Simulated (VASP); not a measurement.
# In6GaP8 (a cell with a defect) in VASP: relaxation of the atoms with PBE

Aim: the relaxation of the atoms of In6GaP8 (a cell with a defect) with PBE.

Program: VASP 6.6.1. These are calculated values, not measurements. Logs are shortened: lines on timing, memory, paths and dates and some standing lists are left out, and cuts for length are marked.

### Step 1. The cell of the first run

The cell holds a defect, 15 atoms: a = 8.428 Å, b = 8.428 Å, c = 8.428 Å, α = 60.00°, β = 60.00°, γ = 60.00°.

### Step 2. Relaxation of the atoms, PBE (atoms taken out)

Contents of INCAR:

```
SYSTEM = In6GaP8
PREC = Accurate ; ENCUT = 520
EDIFF = 1E-6 ; ISMEAR = 0
SIGMA = 0.02 ; LREAL = Auto
LASPH = .TRUE. ; NELM = 60
ALGO = Normal ; ISIF = 2
LWAVE = .FALSE. ; LCHARG = .FALSE.
GGA = PE ; IBRION = 2
NSW = 80 ; EDIFFG = -0.02
KPAR = 4
```

Contents of KPOINTS:

```
Automatic mesh
0
G
  3 3 3
  0 0 0
```

Contents of POSCAR:

```
In6GaP8
1.0
    0.0000000000      5.9597880294     -5.9597880294
   -5.9597880294      0.0000000000     -5.9597880294
   -5.9597880294      5.9597880294      0.0000000000
Ga In P
1 6 8
Direct
    0.0000000000      0.0000000000      0.5000000000
    0.5000000000      0.5000000000      0.5000000000
    0.0000000000      0.5000000000      0.5000000000
    0.5000000000      0.0000000000      0.0000000000
    0.0000000000      1.0000000000      0.0000000000
    0.5000000000      0.5000000000      0.0000000000
    0.0000000000      0.5000000000      0.0000000000
    0.6250000000      0.1250000000      0.1250000000
    0.1250000000      0.1250000000      0.1250000000
    0.6250000000      0.6250000000      0.1250000000
    0.1250000000      0.6250000000      0.1250000000
    0.6250000000      0.1250000000      0.6250000000
    0.1250000000      0.1250000000      0.6250000000
    0.6250000000      0.6250000000      0.6250000000
    0.1250000000      0.6250000000      0.6250000000
```

Potentials or basis: VASP PAW PBE potentials, release 64 (Ga_d, In_d, P).

Command:

```
cat potpaw_PBE.64/Ga_d/POTCAR potpaw_PBE.64/In_d/POTCAR potpaw_PBE.64/P/POTCAR > POTCAR
mpirun -np 4 vasp_std > vasp.out
```

OUTCAR:

```text
SYSTEM = In6GaP8
   PREC = Accurate
   ENCUT = 520
   EDIFF = 1E-6
   ISMEAR = 0
   LREAL = Auto
   LASPH = .TRUE.
   NELM = 60
   ISIF = 2
   GGA = PE
   IBRION = 2
   NSW = 80
   EDIFFG = -0.02

 ion  position               nearest neighbor table
   1  0.000  0.000  0.500-   9 2.58  12 2.58  13 2.58  15 2.58
   2  0.500  0.500  0.500-  10 2.58  12 2.58  14 2.58  15 2.58
   3  0.000  0.500  0.500-  11 2.58  13 2.58  14 2.58  15 2.58
   4  0.500  0.000  0.000-   8 2.58   9 2.58  10 2.58  12 2.58
   5  0.000  0.000  0.000-   8 2.58   9 2.58  11 2.58  13 2.58
   6  0.500  0.500  0.000-   8 2.58  10 2.58  11 2.58  14 2.58
   7  0.000  0.500  0.000-   9 2.58  10 2.58  11 2.58  15 2.58
   8  0.625  0.125  0.125-   4 2.58   5 2.58   6 2.58
   9  0.125  0.125  0.125-   1 2.58   4 2.58   5 2.58   7 2.58
  10  0.625  0.625  0.125-   2 2.58   4 2.58   6 2.58   7 2.58
  11  0.125  0.625  0.125-   3 2.58   5 2.58   6 2.58   7 2.58
  12  0.625  0.125  0.625-   1 2.58   2 2.58   4 2.58
  13  0.125  0.125  0.625-   1 2.58   3 2.58   5 2.58
  14  0.625  0.625  0.625-   2 2.58   3 2.58   6 2.58
  15  0.125  0.625  0.625-   1 2.58   2 2.58   3 2.58   7 2.58

  LATTYP: Found a face centered cubic cell.
 ALAT       =    11.9195760588

  Lattice vectors:

 A1 = (   0.0000000000,   5.9597880294,  -5.9597880294)
 A2 = (  -5.9597880294,   0.0000000000,  -5.9597880294)
 A3 = (  -5.9597880294,   5.9597880294,   0.0000000000)

Analysis of symmetry for initial positions (statically):
=====================================================================
 Subroutine PRICEL returns:
 Original cell was already a primitive cell.

 Routine SETGRP: Setting up the symmetry group for a
 face centered cubic supercell.

 Subroutine GETGRP returns: Found  4 space group operations
 (whereof  1 operations were pure point group operations)
 out of a pool of 48 trial point group operations.

The static configuration has the point symmetry C_1 .
 The point group associated with its full space group is C_2v.

Analysis of symmetry for dynamics (positions and initial velocities):
=====================================================================
 Subroutine PRICEL returns:
 Original cell was already a primitive cell.

 Routine SETGRP: Setting up the symmetry group for a
 face centered cubic supercell.

 Subroutine GETGRP returns: Found  4 space group operations
 (whereof  1 operations were pure point group operations)
 out of a pool of 48 trial point group operations.

The dynamic configuration has the point symmetry C_1 .
 The point group associated with its full space group is C_2v.

 Subroutine INISYM returns: Found  4 space group operations
 (whereof  1 operations are pure point group operations),
 and found     1 'primitive' translations

----------------------------------------------------------------------------------------

                                     Primitive cell

  volume of cell :     423.3723

  direct lattice vectors                    reciprocal lattice vectors
     0.000000000  5.959788029 -5.959788029     0.083895601  0.083895601 -0.083895601
    -5.959788029  0.000000000 -5.959788029    -0.083895601 -0.083895601 -0.083895601
    -5.959788029  5.959788029  0.000000000    -0.083895601  0.083895601  0.083895601

  length of vectors
     8.428413060  8.428413060  8.428413060     0.145311444  0.145311444  0.145311444

  position of ions in fractional coordinates (direct lattice)
     0.000000000  0.000000000  0.500000000
     0.500000000  0.500000000  0.500000000
     0.000000000  0.500000000  0.500000000
     0.500000000  0.000000000  0.000000000
     0.000000000  0.000000000  0.000000000
     0.500000000  0.500000000  0.000000000
     0.000000000  0.500000000  0.000000000
     0.625000000  0.125000000  0.125000000
     0.125000000  0.125000000  0.125000000
     0.625000000  0.625000000  0.125000000
     0.125000000  0.625000000  0.125000000
     0.625000000  0.125000000  0.625000000
     0.125000000  0.125000000  0.625000000
     0.625000000  0.625000000  0.625000000
     0.125000000  0.625000000  0.625000000

  ion indices of the primitive-cell ions
   primitive index   ion index
                 1           1
                 2           2
[... 33 lines left out ...]
     0.000000000  0.000000000  0.000000000

 Subroutine IBZKPT returns following result:
 ===========================================

 Found      8 irreducible k-points:

 Following reciprocal coordinates:
            Coordinates               Weight
  0.000000  0.000000  0.000000      1.000000
  0.333333  0.000000  0.000000      4.000000
  0.000000  0.333333  0.000000      4.000000
  0.333333  0.333333  0.000000      4.000000
  0.000000  0.333333  0.333333      2.000000
 -0.333333  0.333333  0.000000      8.000000
  0.000000 -0.333333  0.333333      2.000000
  0.333333 -0.333333 -0.333333      2.000000
   k-points           NKPTS =      8   k-points in BZ     NKDIM =      8   number of bands    NBANDS=     78
   number of dos      NEDOS =    301   number of ions     NIONS =     15
   total plane-waves  NPLWV = 262144
   dimension x,y,z NGX =    64 NGY =   64 NGZ =   64
   dimension x,y,z NGXF=   128 NGYF=  128 NGZF=  128
   ions per type =               1   6   8
   NGX,Y,Z   is equivalent  to a cutoff of  12.62, 12.62, 12.62 a.u.
   NGXF,Y,Z  is equivalent  to a cutoff of  25.25, 25.25, 25.25 a.u.
 SYSTEM =  In6GaP8
   PREC   = accura    normal or accurate (medium, high low for compatibility)
   ISTART =      0    job   : 0-new  1-cont  2-samecut
   ICHARG =      2    charge: 1-file 2-atom 10-const
   ISPIN  =      1    spin polarized calculation?
   LNONCOLLINEAR =      F non collinear calculations
   LSORBIT =      F    spin-orbit coupling
   LASPH  =      T    aspherical Exc in radial PAW
   ENCUT  =  520.0 eV  38.22 Ry    6.18 a.u.  15.67 15.67 15.67*2*pi/ulx,y,z
   NELM   =     60;   NELMIN=  2; NELMDL= -5     # of ELM steps
   EDIFF  = 0.1E-05   stopping-criterion for ELM
   LREAL  =      T    real-space projection
   EDIFFG = -.2E-01   stopping-criterion for IOM
   NSW    =     80    number of steps for IOM
   IBRION =      2    ionic relax: 0-MD 1-quasi-New 2-CG
   NFREE  =      1    steps in history (QN), initial steepest desc. (CG)
   ISIF   =      2    stress and relaxation
   ISYM   =      2    0-nonsym 1-usesym 2-fastsym
   POTIM  = 0.5000    time-step for ionic-motion
   TEBEG  =    0.0;   TEEND  =   0.0 temperature during run
   PSTRESS=    0.0 pullay stress
   NELECT =     131.0000    total number of electrons
   NUPDOWN=      -1.0000    fix difference up-down
   EMIN   =  10.00;   EMAX   =-10.00  energy-range for DOS
   EFERMI =   0.00;   METHOD = LEGACY
   ISMEAR =     0;   SIGMA  =   0.02  broadening in eV -4-tet -1-fermi 0-gaus
   EFERMI_NEDOS =   21; number of points for ismear=-14 and -15
   IALGO  =     38    algorithm
   IMIX   =      4    mixing-type and parameters
     AMIX     =   0.40;   BMIX     =  1.00
     AMIX_MAG =   1.60;   BMIX_MAG =  1.00
  volume/ion in A,a.u.               =      28.22       190.47
  Fermi-wavevector in a.u.,A,eV,Ry     =   1.107281  2.092457 16.681707  1.226071
  Thomas-Fermi vector in A             =   2.243793
   LORBIT       =      0    0 simple, 1 ext, 2 COOP (PROOUT), +10 PAW based schemes
   GGA     = PE    functional components
   LHFCALC =     F    Hartree Fock is set to
   AEXX    =    0.0000 exact exchange contribution
   IVDW    =     0    specifies the selected vdW correction
   LEPSILON=     F    determine dielectric tensor
   LRPA    =     F    only Hartree local field effects (RPA)
 conjugate gradient relaxation of ions
 non-spin polarized calculation
 Gauss-broadening in eV      SIGMA  =   0.02
  energy-cutoff  :      520.00
  volume of cell :      423.37
 maximum number of plane-waves:     11527
 NGX is ok and might be reduce to    64

--------------------------------------- Ionic step        1  -------------------------------------------

 number of electron     131.0000043 magnetization

 Free energy of the ion-electron system (eV)
  ---------------------------------------------------
  ext. energy  EPLUGINS =         0.00000000
  ---------------------------------------------------
  free energy    TOTEN  =       -60.82144706 eV

  energy without entropy =      -60.81801712  energy(sigma->0) =      -60.81973209

------------------------ aborting loop because EDIFF is reached ----------------------------------------

  FORCE on cell =-STRESS in cart. coord.  units (eV):
  Direction    XX          YY          ZZ          XY          YZ          ZX
  --------------------------------------------------------------------------------------
  -------------------------------------------------------------------------------------
  Total       -6.3700166     -6.0571124     -6.0571124     -0.0000000     -0.2096357      0.0000000
  in kB      -24.1061975    -22.9220669    -22.9220669     -0.0000000     -0.7933289      0.0000000
  external PRESSURE =     -23.3167771 kB  Pullay stress =       0.0000000 kB
[... 128 lines left out ...]
  FREE ENERGIE OF THE ION-ELECTRON SYSTEM (eV)
  ---------------------------------------------------
  free  energy   TOTEN  =       -61.0458298558 eV

  energy  without entropy=      -61.0434321440  energy(sigma->0) =      -61.04463100

[... ionic steps 4 to 33 ...]

--------------------------------------- Ionic step       34  -------------------------------------------

 number of electron     131.0000010 magnetization

------------------------ aborting loop because EDIFF is reached ----------------------------------------
[... 93 lines left out ...]
--------------------------------------- Ionic step       36  -------------------------------------------

 number of electron     131.0000013 magnetization

 Free energy of the ion-electron system (eV)
  ---------------------------------------------------
  ext. energy  EPLUGINS =         0.00000000
  ---------------------------------------------------
  free energy    TOTEN  =       -62.28509645 eV

  energy without entropy =      -62.28200048  energy(sigma->0) =      -62.28354846

 E-fermi :   3.2964     XC(G=0):  -8.6156

 val. band max:        3.2943230144   @ k =   0.0000   0.3333   0.0000
 cond. band min:       3.3540802589   @ k =   0.0000   0.0000   0.0000
 fundamental gap:      0.0597572446
 Fermi energy:         3.2964092836

 k-point     1 :       0.0000    0.0000    0.0000
  band No.  band energies     occupation
      1     -11.0395      2.00000
      2     -11.0151      2.00000
      3     -10.9919      2.00000
      4     -10.9905      2.00000
      5     -10.9338      2.00000
      6     -10.6302      2.00000
[... 629 lines left out ...]
     76       7.2546      0.00000
     77       7.6175      0.00000
 [bands above 77 left out]

------------------------ aborting loop because EDIFF is reached ----------------------------------------

  FORCE on cell =-STRESS in cart. coord.  units (eV):
  Direction    XX          YY          ZZ          XY          YZ          ZX
  --------------------------------------------------------------------------------------
  -------------------------------------------------------------------------------------
  Total       -3.3849554     -6.9310925     -6.9310925     -0.0000000     -1.9024249      0.0000000
  in kB      -12.8097632    -26.2294896    -26.2294896     -0.0000000     -7.1993894      0.0000000
  external PRESSURE =     -21.7562474 kB  Pullay stress =       0.0000000 kB
[... 30 lines left out ...]
  FREE ENERGIE OF THE ION-ELECTRON SYSTEM (eV)
  ---------------------------------------------------
  free  energy   TOTEN  =       -62.2850964546 eV

  energy  without entropy=      -62.2820004753  energy(sigma->0) =      -62.28354846

 reached required accuracy - stopping structural energy minimisation
```

Wall time 59 min (4 MPI ranks of AMD EPYC 7R13 (Zen 3), shared host); peak memory 0.77 GiB.

What came out:

- Free energy: -62.2851 eV
- Pressure after relaxing: -2.2 GPa
- Largest force after relaxing: 0.019 eV/Å
- Band gap on the k mesh: zero (an odd number of electrons rules out a gap without spin polarisation)

Forces in eV/Å, atoms in the order of the input:
```
Ga  -0.011  0.000  0.000
In  -0.004 -0.004 -0.013
In  -0.004 -0.013 -0.004
In  -0.004  0.013  0.004
In  -0.004  0.004  0.013
In  -0.001  0.000  0.000
In  -0.008  0.000  0.000
P    0.010  0.001  0.001
P    0.010 -0.002 -0.002
P    0.012  0.008 -0.008
P    0.012 -0.008  0.008
P   -0.014 -0.009  0.009
P   -0.014  0.009 -0.009
P    0.010 -0.001 -0.001
P    0.010  0.002  0.002
```

Final structure:
```yaml
crystal:
  lattice:
    - [0.00000, 5.95979, -5.95979]
    - [-5.95979, 0.00000, -5.95979]
    - [-5.95979, 5.95979, 0.00000]
  atoms:
    - { symbol: Ga, position: [0.04081, 0.95919, 0.45919] }
    - { symbol: In, position: [0.52151, 0.51001, 0.49762] }
    - { symbol: In, position: [0.97087, 0.51001, 0.49762] }
    - { symbol: In, position: [0.52151, 0.99762, 0.01001] }
    - { symbol: In, position: [0.97087, 0.99762, 0.01001] }
    - { symbol: In, position: [0.50630, 0.49370, 0.99370] }
    - { symbol: In, position: [0.00581, 0.49419, 0.99419] }
    - { symbol: P, position: [0.60167, 0.11543, 0.18123] }
    - { symbol: P, position: [0.14033, 0.10983, 0.10951] }
    - { symbol: P, position: [0.63119, 0.62089, 0.12089] }
    - { symbol: P, position: [0.12703, 0.62089, 0.12089] }
    - { symbol: P, position: [0.72617, 0.13995, 0.63995] }
    - { symbol: P, position: [0.99393, 0.13995, 0.63995] }
    - { symbol: P, position: [0.60167, 0.68123, 0.61543] }
    - { symbol: P, position: [0.14033, 0.60951, 0.60983] }
```

Caveat: the cell differs from its parent crystal (atoms taken out); spin-orbit coupling is left out, which moves the levels of the heavy elements; an odd number of electrons without spin polarisation forces a metal; a magnetic or distorted state may lie lower.

The gap in the log of VASP goes by the Fermi energy; the results here count the filled bands.